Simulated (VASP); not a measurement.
Input of a VASP 6.6.1 run:

INCAR

```
PREC = Accurate
ENCUT = 400
EDIFF = 1E-6
ISMEAR = 0
SIGMA = 0.02
LREAL = False
LASPH = True
NELM = 120
ALGO = Normal
ISIF = 2
LWAVE = False
LCHARG = False
LDIPOL = True
IDIPOL = 3
DIPOL = 0.5 0.5 0.500
GGA = PE
IVDW = 12
NBANDS = 16
GGA_COMPAT = False
NELMDL = -8
```

File KPOINTS:

```
regular mesh
0
Gamma
  9 9 1
```

POSCAR

```
GaAs
1.0
    3.8370000000      0.0000000000      0.0000000000
   -1.9185000000      3.3229394743      0.0000000000
    0.0000000000      0.0000000000     28.0000000000
Ga As
1 1
Direct
    0.3333333333      0.6666666667      0.5153035714
    0.6666666667      0.3333333333      0.4846964286
```

Potentials or basis: VASP PAW PBE potentials, release 64 (Ga_d, As).

Command:

```sh
$ cat potpaw_PBE.64/Ga_d/POTCAR potpaw_PBE.64/As/POTCAR > POTCAR
$ mpirun -np 1 vasp_std > vasp.out
```

(1) Predict the largest force.

(2) Predict the dispersion energy per atom.

(3) What does it give for the band gap on the k mesh?

Results:

(1) 0.605 eV/Å.

(2) -0.147 eV.

(3) 0.73 eV (least direct gap 1.38 eV).

Caveat: semilocal functionals underestimate gaps, and a narrow one can read as zero.

The PBE+D3(BJ) single point behind this (2 atoms in its input) took 2 min of wall time on one MPI rank of Intel Xeon 8481C. The host was shared with other jobs.
